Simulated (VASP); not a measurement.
A run of VASP 6.6.1 is set up as follows.

The input INCAR:

```
PREC     = Accurate       # precision mode
ENCUT    = 650            # plane-wave cutoff, eV
EDIFF    = 1E-6           # SCF threshold, eV
ISMEAR   = 0              # smearing method
SIGMA    = 0.05           # smearing width, eV
LREAL    = False          # projectors in reciprocal space
LASPH    = True           # aspherical terms in the spheres
NELM     = 120            # most SCF steps
ALGO     = Normal         # electronic algorithm
ISIF     = 2              # what is computed and relaxed
LWAVE    = False          # write WAVECAR
LCHARG   = True           # write CHGCAR
GGA      = PE             # functional
LELF     = True           # ELF
LVHAR    = True         
NBANDS   = 64             # bands
NELECT   = 94.0         
GGA_COMPAT= False
```

KPOINTS

```
Automatic mesh
0
Gamma
  4 4 4
```

The input POSCAR:

```
Li15O8
1.0
   -4.6257010038     -4.6257010038      0.0000000000
   -4.6257010038      0.0000000000     -4.6257010038
    0.0000000000     -4.6257010038     -4.6257010038
Li O
15 8
Direct
    0.8745225852      0.3754773598      0.3754773598
    0.3879117994      0.8781354430      0.3671292197
    0.8668234278      0.8781356591      0.3671292197
    0.3879117994      0.3671292197      0.8781354430
    0.8668234278      0.3671292197      0.8781356591
    0.3746770486      0.8753231125      0.8753231125
    0.8590307711      0.8909690654      0.8909690654
    0.1254775221      0.1245226398      0.1245226398
    0.4999999996      0.2500000538      0.2500000538
    0.1331764633      0.6218643396      0.1328707799
    0.6120881998      0.6218644477      0.1328708880
    0.1331764633      0.1328707799      0.6218643396
    0.6120881998      0.1328708880      0.6218644477
    0.1409693362      0.6090307172      0.6090307172
    0.6253230586      0.6246768863      0.6246768863
    0.4999999996      0.5190548412     -0.0190547335
    0.9999998911      0.4976429514      0.0023571562
    0.4909623424      0.9991359139     -0.0008640852
    1.0107657188      0.9991359139     -0.0008640852
    0.5090375487      0.5008640848      0.5008640848
    0.9892343877      0.5008640848      0.5008640848
    0.4999999996      0.9809452657      0.5190548412
    0.9999998911      1.0023571554      0.4976429514
```

Potentials or basis: VASP PAW PBE potentials, release 64 (Li_sv, O).

Command:

```sh
$ cat potpaw_PBE.64/Li_sv/POTCAR potpaw_PBE.64/O/POTCAR > POTCAR
$ mpirun -np 1 vasp_std > vasp.out
```

(1) Estimate the largest force.

Results:

(1) 0.020 eV/Å.

Caveat: the cell carries a net charge on a neutralising background, which shifts energy and pressure.

The PBE single point behind this (23 atoms in its input) needed 12 min (wall time) on one MPI rank of virtual AMD Turin. The host was shared with other jobs, which can slow a run.
